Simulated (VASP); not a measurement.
# InSbO (P-6m2) in VASP: further runs

InSbO is run at these levels: PBE; tasks: single point, relaxation of cell and atoms.

Program: VASP 6.6.1. These are calculated values, not measurements. Logs are shortened: lines on timing, memory, paths and dates and some standing lists are left out, and cuts for length are marked.

### Step 1. The cell of the first run

Symmetry: P-6m2, No. 187, hexagonal system. The conventional cell has a = 3.881 Å, b = 3.881 Å, c = 5.357 Å, α = 90.00°, β = 90.00°, γ = 120.00°. In (site symmetry -6m2) has 6 Sb at 3.49 Å and 6 O at 3.49 Å and 6 In at 3.88 Å within 4.6 Å. Sb (site symmetry -6m2) has 3 O at 2.24 Å within 3.0 Å. O (site symmetry -6m2) has 3 Sb at 2.24 Å within 3.0 Å.

The cell was generated, and may not be a known phase.

### Step 2. Single point, PBE

File INCAR:

```
SYSTEM = InSbO
ALGO = Normal ; EDIFF = 1E-7
ENCUT = 520 ; GGA = PE
ISIF = 2 ; ISMEAR = 0
LASPH = .TRUE. ; LCHARG = .FALSE.
LREAL = .FALSE. ; LWAVE = .FALSE.
NBANDS = 19 ; NELM = 80
PREC = Accurate ; SIGMA = 0.1
```

File KPOINTS:

```
k-points
0
G
  12 12 10
  0 0 0
```

File POSCAR:

```
InSbO
1.0
    3.8814732410      0.0000000000      0.0000000000
   -1.9407366205      3.3614544308      0.0000000000
    0.0000000000      0.0000000000      5.3571460597
In Sb O
1 1 1
Direct
    0.0000000000      0.0000000000      0.0000000000
    0.3333333333      0.6666666667      0.5000000000
    0.6666666667      0.3333333333      0.5000000000
```

Potentials or basis: VASP PAW PBE potentials, release 64 (In_d, Sb, O).

Started as:

```bash
$ cat potpaw_PBE.64/In_d/POTCAR potpaw_PBE.64/Sb/POTCAR potpaw_PBE.64/O/POTCAR > POTCAR
$ mpirun -np 1 vasp_std > vasp.out
```

OUTCAR:

```text
SYSTEM = InSbO
   EDIFF = 1E-7
   ENCUT = 520
   GGA = PE
   ISIF = 2
   ISMEAR = 0
   LASPH = .TRUE.
   LREAL = .FALSE.
   NELM = 80
   PREC = Accurate

 ion  position               nearest neighbor table
   1  0.000  0.000  0.000-   2 3.49   2 3.49   2 3.49   2 3.49   2 3.49   2 3.49
   2  0.333  0.667  0.500-   3 2.24   3 2.24   3 2.24   1 3.49   1 3.49   1 3.49   1 3.49   1 3.49
                             1 3.49
   3  0.667  0.333  0.500-   2 2.24   2 2.24   2 2.24

  LATTYP: Found a hexagonal cell.
 ALAT       =     3.8814732410
 C/A-ratio  =     1.3801836898

  Lattice vectors:

 A1 = (   3.8814732410,   0.0000000000,   0.0000000000)
 A2 = (  -1.9407366205,   3.3614544308,   0.0000000000)
 A3 = (   0.0000000000,   0.0000000000,   5.3571460597)

Analysis of symmetry for initial positions (statically):
=====================================================================
 Subroutine PRICEL returns:
 Original cell was already a primitive cell.

 Routine SETGRP: Setting up the symmetry group for a
 hexagonal supercell.

 Subroutine GETGRP returns: Found 12 space group operations
 (whereof 12 operations were pure point group operations)
 out of a pool of 24 trial point group operations.

The static configuration has the point symmetry D_3h.

Analysis of symmetry for dynamics (positions and initial velocities):
=====================================================================
 Subroutine PRICEL returns:
 Original cell was already a primitive cell.

 Routine SETGRP: Setting up the symmetry group for a
 hexagonal supercell.

 Subroutine GETGRP returns: Found 12 space group operations
 (whereof 12 operations were pure point group operations)
 out of a pool of 24 trial point group operations.

The dynamic configuration has the point symmetry D_3h.

 Subroutine INISYM returns: Found 12 space group operations
 (whereof 12 operations are pure point group operations),
 and found     1 'primitive' translations

----------------------------------------------------------------------------------------

                                     Primitive cell

  volume of cell :      69.8968

  direct lattice vectors                    reciprocal lattice vectors
     3.881473241  0.000000000  0.000000000     0.257634135  0.148745137  0.000000000
    -1.940736621  3.361454431  0.000000000     0.000000000  0.297490274  0.000000000
     0.000000000  0.000000000  5.357146060     0.000000000  0.000000000  0.186666555

  length of vectors
     3.881473241  3.881473241  5.357146060     0.297490274  0.297490274  0.186666555

  position of ions in fractional coordinates (direct lattice)
     0.000000000  0.000000000  0.000000000
     0.333333333  0.666666667  0.500000000
     0.666666667  0.333333333  0.500000000

  ion indices of the primitive-cell ions
   primitive index   ion index
                 1           1
                 2           2
                 3           3

----------------------------------------------------------------------------------------

 KPOINTS: k-points

Automatic generation of k-mesh.
 Grid dimensions read from file:
 generate k-points for:   12   12   10

 Generating k-lattice:

  Cartesian coordinates                     Fractional coordinates (reciprocal lattice)
     0.021469511  0.012395428  0.000000000     0.083333333  0.000000000  0.000000000
     0.000000000  0.024790856  0.000000000     0.000000000  0.083333333  0.000000000
     0.000000000  0.000000000  0.018666656     0.000000000  0.000000000  0.100000000

  Length of vectors
     0.024790856  0.024790856  0.018666656

  Shift w.r.t. Gamma in fractional coordinates (k-lattice)
     0.000000000  0.000000000  0.000000000

 Subroutine IBZKPT returns following result:
 ===========================================

 Found    114 irreducible k-points:

 Following reciprocal coordinates:
            Coordinates               Weight
  0.000000  0.000000  0.000000      1.000000
  0.083333  0.000000  0.000000      6.000000
  0.166667  0.000000  0.000000      6.000000
  0.250000  0.000000  0.000000      6.000000
  0.333333 -0.000000  0.000000      6.000000
  0.416667  0.000000  0.000000      6.000000
[... 16 lines left out ...]
  0.250000  0.000000  0.100000     12.000000
  0.333333 -0.000000  0.100000     12.000000
 [... further k-points ...]
   k-points           NKPTS =    114   k-points in BZ     NKDIM =    114   number of bands    NBANDS=     19
   number of dos      NEDOS =    301   number of ions     NIONS =      3
   total plane-waves  NPLWV =  36000
   dimension x,y,z NGX =    30 NGY =   30 NGZ =   40
   dimension x,y,z NGXF=    60 NGYF=   60 NGZF=   80
   ions per type =               1   1   1
   NGX,Y,Z   is equivalent  to a cutoff of  12.85, 12.85, 12.41 a.u.
   NGXF,Y,Z  is equivalent  to a cutoff of  25.70, 25.70, 24.83 a.u.
 SYSTEM =  InSbO
   PREC   = accura    normal or accurate (medium, high low for compatibility)
   ISTART =      0    job   : 0-new  1-cont  2-samecut
   ICHARG =      2    charge: 1-file 2-atom 10-const
   ISPIN  =      1    spin polarized calculation?
   LNONCOLLINEAR =      F non collinear calculations
   LSORBIT =      F    spin-orbit coupling
   LASPH  =      T    aspherical Exc in radial PAW
   ENCUT  =  520.0 eV  38.22 Ry    6.18 a.u.   7.22  7.22  9.96*2*pi/ulx,y,z
   NELM   =     80;   NELMIN=  2; NELMDL= -5     # of ELM steps
   EDIFF  = 0.1E-06   stopping-criterion for ELM
   LREAL  =      F    real-space projection
   EDIFFG = 0.1E-05   stopping-criterion for IOM
   NSW    =      0    number of steps for IOM
   IBRION =     -1    ionic relax: 0-MD 1-quasi-New 2-CG
   NFREE  =      0    steps in history (QN), initial steepest desc. (CG)
   ISIF   =      2    stress and relaxation
   ISYM   =      2    0-nonsym 1-usesym 2-fastsym
   POTIM  = 0.5000    time-step for ionic-motion
   TEBEG  =    0.0;   TEEND  =   0.0 temperature during run
   PSTRESS=    0.0 pullay stress
   NELECT =      24.0000    total number of electrons
   NUPDOWN=      -1.0000    fix difference up-down
   EMIN   =  10.00;   EMAX   =-10.00  energy-range for DOS
   EFERMI =   0.00;   METHOD = LEGACY
   ISMEAR =     0;   SIGMA  =   0.10  broadening in eV -4-tet -1-fermi 0-gaus
   EFERMI_NEDOS =   21; number of points for ismear=-14 and -15
   IALGO  =     38    algorithm
   IMIX   =      4    mixing-type and parameters
     AMIX     =   0.40;   BMIX     =  1.00
     AMIX_MAG =   1.60;   BMIX_MAG =  1.00
  volume/ion in A,a.u.               =      23.30       157.23
  Fermi-wavevector in a.u.,A,eV,Ry     =   1.146374  2.166332 17.880399  1.314172
  Thomas-Fermi vector in A             =   2.283058
   LORBIT       =      0    0 simple, 1 ext, 2 COOP (PROOUT), +10 PAW based schemes
   GGA     = PE    functional components
   LHFCALC =     F    Hartree Fock is set to
   AEXX    =    0.0000 exact exchange contribution
   IVDW    =     0    specifies the selected vdW correction
   LEPSILON=     F    determine dielectric tensor
   LRPA    =     F    only Hartree local field effects (RPA)
 non-spin polarized calculation
 Gauss-broadening in eV      SIGMA  =   0.10
  energy-cutoff  :      520.00
  volume of cell :       69.90
 maximum number of plane-waves:      1914
 NGX is ok and might be reduce to    30

 number of electron      24.0000003 magnetization

 Free energy of the ion-electron system (eV)
  ---------------------------------------------------
  ext. energy  EPLUGINS =         0.00000000
  ---------------------------------------------------
  free energy    TOTEN  =       -12.48511376 eV

  energy without entropy =      -12.47637671  energy(sigma->0) =      -12.48074524

 E-fermi :   6.3846     XC(G=0):  -9.6023

 val. band max:        6.3765816313   @ k =   0.3333   0.0833   0.5000
 cond. band min:       6.3943521901   @ k =   0.4167   0.0000   0.5000
 fundamental gap:      0.0177705588
 Fermi energy:         6.3846115656

 k-point     1 :       0.0000    0.0000    0.0000
  band No.  band energies     occupation
      1     -12.8513      2.00000
      2      -8.5145      2.00000
      3      -8.4885      2.00000
      4      -8.4885      2.00000
      5      -8.4497      2.00000
      6      -8.4497      2.00000
[... 11 lines left out ...]
     18      12.9526      0.00000
     19      16.6140      0.00000

 k-point     2 :       0.0833    0.0000    0.0000
  band No.  band energies     occupation
      1     -12.8250      2.00000
      2      -8.5120      2.00000
      3      -8.4892      2.00000
      4      -8.4831      2.00000
      5      -8.4532      2.00000
      6      -8.4504      2.00000
[... 11 lines left out ...]
     18      12.8912      0.00000
     19      15.6850      0.00000

 k-point     3 :       0.1667    0.0000    0.0000
  band No.  band energies     occupation
      1     -12.7515      2.00000
      2      -8.5085      2.00000
      3      -8.4878      2.00000
      4      -8.4684      2.00000
      5      -8.4625      2.00000
      6      -8.4523      2.00000
[... 11 lines left out ...]
     18      13.6626      0.00000
     19      15.2870      0.00000

 k-point     4 :       0.2500    0.0000    0.0000
  band No.  band energies     occupation
      1     -12.6469      2.00000
      2      -8.5113      2.00000
      3      -8.4786      2.00000
      4      -8.4750      2.00000
      5      -8.4549      2.00000
      6      -8.4482      2.00000
[... 407 lines left out ...]
     18      13.7219      0.00000
     19      15.3692      0.00000

 k-point    23 :       0.2500    0.0000    0.1000
  band No.  band energies     occupation
      1     -12.6464      2.00000
      2      -8.5111      2.00000
      3      -8.4788      2.00000
      4      -8.4744      2.00000
      5      -8.4551      2.00000
      6      -8.4481      2.00000
[... 11 lines left out ...]
     18      13.7024      0.00000
     19      15.5106      0.00000

 k-point    24 :       0.3333   -0.0000    0.1000
  band No.  band energies     occupation
      1     -12.5366      2.00000
      2      -8.5168      2.00000
      3      -8.4874      2.00000
      4      -8.4664      2.00000
      5      -8.4578      2.00000
      6      -8.4278      2.00000
[... 11 lines left out ...]
     18      13.2531      0.00000
     19      15.2148      0.00000

 [... further k-points ...]

------------------------ aborting loop because EDIFF is reached ----------------------------------------

  FORCE on cell =-STRESS in cart. coord.  units (eV):
  Direction    XX          YY          ZZ          XY          YZ          ZX
  --------------------------------------------------------------------------------------
  -------------------------------------------------------------------------------------
  Total       -0.1716712     -0.1716712     -0.0349430     -0.0000000      0.0000000     -0.0000000
  in kB       -3.9350533     -3.9350533     -0.8009638     -0.0000000      0.0000000     -0.0000000
  external PRESSURE =      -2.8903568 kB  Pullay stress =       0.0000000 kB

 VOLUME and BASIS-vectors are now :
 -----------------------------------------------------------------------------
  energy-cutoff  :      520.00
  volume of cell :       69.90
      direct lattice vectors                 reciprocal lattice vectors
     3.881473241  0.000000000  0.000000000     0.257634135  0.148745137  0.000000000
    -1.940736621  3.361454431  0.000000000     0.000000000  0.297490274  0.000000000
     0.000000000  0.000000000  5.357146060     0.000000000  0.000000000  0.186666555

 POSITION                                       TOTAL-FORCE (eV/Angst)
 -----------------------------------------------------------------------------------
      0.00000      0.00000      0.00000         0.000000      0.000000      0.000000
     -0.00000      2.24097      2.67857         0.000000      0.000000      0.000000
      1.94074      1.12048      2.67857        -0.000000      0.000000      0.000000
 -----------------------------------------------------------------------------------
    total drift:                               -0.000000      0.000000      0.000000

  FREE ENERGIE OF THE ION-ELECTRON SYSTEM (eV)
  ---------------------------------------------------
  free  energy   TOTEN  =       -12.4851137640 eV

  energy  without entropy=      -12.4763767083  energy(sigma->0) =      -12.48074524
```

It took 68 s on 1 thread of Intel Xeon 6975P-C (Granite Rapids), shared host; peak memory 0.3 GiB.

What came out:

* Free energy: -12.4851 eV
* Pressure: -0.3 GPa
* Band gap on the k mesh: zero (bands 12 and 13 overlap by 3.04 eV)

Levels at points of the mesh, in eV from the Fermi level:
```csv
k point,band 10,band 11,band 12,band 13,band 14,band 15
"(0.00, 0.00, 0.00)",-4.98,-4.62,-0.32,1.92,1.92,5.86
"(0.50, 0.00, 0.00)",-3.76,-2.83,-1.27,-0.27,2.14,2.46
"(0.00, 0.00, 0.50)",-4.98,-2.85,2.28,2.30,2.30,2.31
"(0.50, 0.00, 0.50)",-4.36,-3.32,-1.46,0.04,2.83,3.10
```

Caveat: spin-orbit coupling is left out, which moves the levels of the heavy elements.

### Step 3. Single point, PBE

File INCAR:

```
SYSTEM = InSbO
PREC = Accurate ; ENCUT = 520
EDIFF = 1E-6 ; ISMEAR = 0
SIGMA = 0.1 ; LREAL = .False.
LASPH = .True. ; NELM = 60
ALGO = Normal ; ISIF = 2
LWAVE = .False. ; LCHARG = .False.
GGA = PE ; NBANDS = 19
```

File KPOINTS:

```
Automatic mesh
0
Gamma
  12 12 8
  0 0 0
```

File POSCAR:

```
InSbO
1.0
    3.8857908799      0.0000000000      0.0000000000
   -1.9428954400      3.3651936158      0.0000000000
    0.0000000000      0.0000000000      5.3398177490
In Sb O
1 1 1
Direct
    0.0000000000      0.0000000000      0.0000000000
    0.3333333333      0.6666666667      0.5000000000
    0.6666666667      0.3333333333      0.5000000000
```

Potentials or basis: VASP PAW PBE potentials, release 64 (In_d, Sb, O).

Started as:

```bash
$ cat potpaw_PBE.64/In_d/POTCAR potpaw_PBE.64/Sb/POTCAR potpaw_PBE.64/O/POTCAR > POTCAR
$ mpirun -np 1 vasp_std > vasp.out
```

Run time: 50 s. Hardware: 1 thread of Intel Xeon 6975P-C (Granite Rapids), shared host; peak memory 0.28 GiB.

The run converged. Its results:

| Property | Result |
| --- | --- |
| Free energy | -12.4847 eV |
| Pressure | -0.3 GPa |
| Band gap on the k mesh | zero (bands 12 and 13 overlap by 3.06 eV) |

Stress tensor (GPa, compression positive):
```
-0.42  0.00  0.00
 0.00 -0.42  0.00
 0.00  0.00 -0.13
```

Levels at points of the mesh, in eV from the Fermi level:
```csv
k point,band 8,band 9,band 10,band 11,band 12,band 13,band 14,band 15,band 16,band 17
"(0.00, 0.00, 0.00)",-5.38,-4.97,-4.97,-4.60,-0.32,1.89,1.89,5.83,6.47,6.47
"(0.50, 0.00, 0.00)",-5.86,-4.64,-3.75,-2.82,-1.27,-0.25,2.15,2.46,2.75,6.04
"(0.00, 0.00, 0.50)",-7.64,-4.97,-4.97,-2.82,2.29,2.29,2.32,2.32,5.31,5.31
"(0.50, 0.00, 0.50)",-5.81,-4.68,-4.36,-3.33,-1.46,0.04,2.86,3.08,4.29,5.93
```

Caveat: spin-orbit coupling is left out, which moves the levels of the heavy elements.

(Part 1 of 2 ends here.)
